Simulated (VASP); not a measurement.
A run of VASP 6.6.1 is set up as follows.

The input INCAR:

```
  PREC = Accurate
  ENCUT = 690
  EDIFF = 1E-6
  ISMEAR = -1
  SIGMA = 0.0204
  LREAL = False
  LASPH = True
  NELM = 120
  ALGO = Normal
  ISIF = 2
  LWAVE = False
  LCHARG = False
  NBANDS = 45
  GGA_COMPAT = False
```

KPOINTS

```
Automatic mesh
0
Gamma
  5 5 5
```

Contents of POSCAR:

```
Fe2Si
1.0
   -2.8255880000      2.8255880000      2.3499560000
    2.8255880000     -2.8255880000      2.3499560000
    2.8255880000      2.8255880000     -2.3499560000
Si Fe
2 4
Direct
    0.2500000000      0.2500000000      0.0000000000
    0.7500000000      0.7500000000      0.0000000000
    0.6661000000      0.1661000000      0.8322000000
    0.1661000000      0.3339000000      0.5000000000
    0.3339000000      0.8339000000      0.1678000000
    0.8339000000      0.6661000000      0.5000000000
```

Potentials or basis: VASP PAW LDA potentials, release 64 (Si, Fe_sv).

Command:

```bash
$ cat potpaw_LDA.64/Si/POTCAR potpaw_LDA.64/Fe_sv/POTCAR > POTCAR
$ mpirun -np 1 vasp_std > vasp.out
```

Q: What does it give for the largest force?

A: 0.357 eV/Å.

Q: What does it give for the band gap on the k mesh?

A: Zero (bands 36 and 37 overlap by 0.28 eV).

Q: What does it give for the pressure?

A: -32.1 GPa.

Stress tensor (GPa, compression positive):
```
-36.74   0.00   0.00
  0.00 -36.74   0.00
  0.00   0.00 -22.94
```

Caveat: the stress differs along the axes, from -37 to -23 GPa; the run has no spin polarisation. Spin polarisation is off, so any magnetic state and its effect on volume and gap are missing.

Run time: the LDA single point behind this (6 atoms in its input) took 38 s of wall time on one MPI rank of Intel Xeon 6975P-C (Granite Rapids). The host was shared with other jobs, which can slow a run.
